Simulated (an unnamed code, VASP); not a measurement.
## Two plane-wave programs on GaAs

```
Ga As
1.0
     0.00000    2.80169    2.80169
     2.80169    0.00000    2.80169
     2.80169    2.80169    0.00000
Ga As
1 1
Direct
  0.00000 0.00000 0.00000
  0.25000 0.25000 0.25000
```

Alike in both runs: functional LDA; k mesh 12 × 12 × 12; occupations gaussian, width 0.1 eV; no spin polarisation.

The unnamed code relaxed the structure, and its values are those at the end. VASP's run is a single point on that final structure, the one shown.

|  | VASP | unnamed code |
| --- | --- | --- |
| version | VASP 6.6.1 | unnamed code |
| potentials or method | VASP PAW LDA potentials, release 64 (Ga_d, As) | scalar-relativistic, plane waves, PAW |
| plane-wave cutoff (eV) | 500 | 420 |
| valence electrons in the cell | 18 | 28 |

```tsv
	VASP	unnamed code	unnamed code less VASP
gap on the k mesh at the Fermi level (eV)	0.54	0.49	-0.049
least direct gap on the mesh (eV)	0.54	0.49	-0.049
pressure (GPa)	0.3	0.0	-0.32
```

LDA's correlation is that of Perdew and Zunger in VASP and of Perdew and Wang (1992) in the unnamed code. VASP's potentials hold 18 valence electrons a cell and the unnamed code's 28, so a difference there can come from the potentials and not from the codes.

How long it took:

|  | unnamed code | VASP |
| --- | --- | --- |
| wall time | 86 s | not given |
| run on | 4 threads | 1 core |
| processor | Intel Xeon at 2.5 GHz (Skylake/Cascade Lake) | Intel Xeon 8481C |
| launch command | `dft run input.yaml --threads 4 --pin off --max-ram 8192MiB --backend cpu --events-out ev --progress --plain --runs-dir out` | `mpirun -np 1 vasp_std > vasp.out` |

Each run was timed once on a host shared with other jobs, which can slow it. The unnamed code's time covers its whole relaxation, of 5 steps. The unnamed code was a development build. These times show the scale of the cost.
